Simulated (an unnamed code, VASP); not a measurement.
One calculation of C, two programs

INCAR

```
SYSTEM = C
PREC = Accurate
ENCUT = 520
EDIFF = 1E-6
ISMEAR = 0
SIGMA = 0.05
LREAL = .False.
LASPH = .True.
NELM = 80
ALGO = Normal
ISIF = 2
LWAVE = .False.
LCHARG = .False.
NBANDS = 11
```

File KPOINTS:

```
Automatic mesh
0
Gamma
  12 12 12
  0 0 0
```

POSCAR

```
C
1.0
    0.0000000000      1.7942384881      1.6690006416
    1.7942384881      0.0000000000      1.6690006416
    1.7942384881      1.7942384881      0.0000000000
C
2
Direct
    0.5000000000      0.5000000000      0.5000000000
    0.7500000000      0.7500000000      0.7500000000
```

Input for the unnamed code:

```yaml
crystal:
  lattice:
    - [0.0, 1.7942384881, 1.6690006416]
    - [1.7942384881, 0.0, 1.6690006416]
    - [1.7942384881, 1.7942384881, 0.0]
  atoms:
    - { symbol: C, position: [0.5, 0.5, 0.5] }
    - { symbol: C, position: [0.75, 0.75, 0.75] }
basis:
  ecutwfc: 520.0
kpoints:
  mp_grid: { grid: [12, 12, 12] }
hamiltonian:
  xc: lda
  pseudopotentials: { kind: paw, paw: { folder: soft_1 } }
scf:
  occupations: { method: gaussian, width: 0.05 }
output:
  forces: true
  stress: true
  eigenvalues: true
```

Alike in both runs: task single point; functional LDA; k mesh 12 × 12 × 12; occupations gaussian, width 0.05 eV; no spin polarisation.

|  | VASP | unnamed code |
| --- | --- | --- |
| version | VASP 6.6.1 | unnamed code |
| potentials or method | VASP PAW LDA potentials, release 64 (C), cutoff 520 eV | scalar-relativistic, plane waves, PAW |
| valence electrons in the cell | 8 | 8 |

```tsv
	VASP	unnamed code	unnamed code less VASP
gap on the k mesh at the Fermi level (eV)	2.41	2.43	+0.012
least direct gap on the mesh (eV)	4.45	4.45	-0.003
pressure (GPa)	13.8	11.9	-1.82
traceless stress, the component that is largest in VASP (GPa)	43.62	43.71	+0.088
```

LDA's correlation is that of Perdew and Zunger in VASP and of Perdew and Wang (1992) in the unnamed code.

Run times:

|  | unnamed code | VASP |
| --- | --- | --- |
| wall time | 1.1 s | not given |
| run on | 1 thread | 1 core |
| processor | Arm Neoverse V2 | Intel Xeon 6975P-C |
| launch command | `dft run input.yaml --threads 1 --pin off --max-ram 2048MiB --backend cpu --events-out ev --progress --plain --runs-dir out` | `mpirun -np 1 vasp_std > vasp.out` |

Each run was timed once on a shared host, so it is rough. A time includes anything else that the run computed. The unnamed code was a development build.
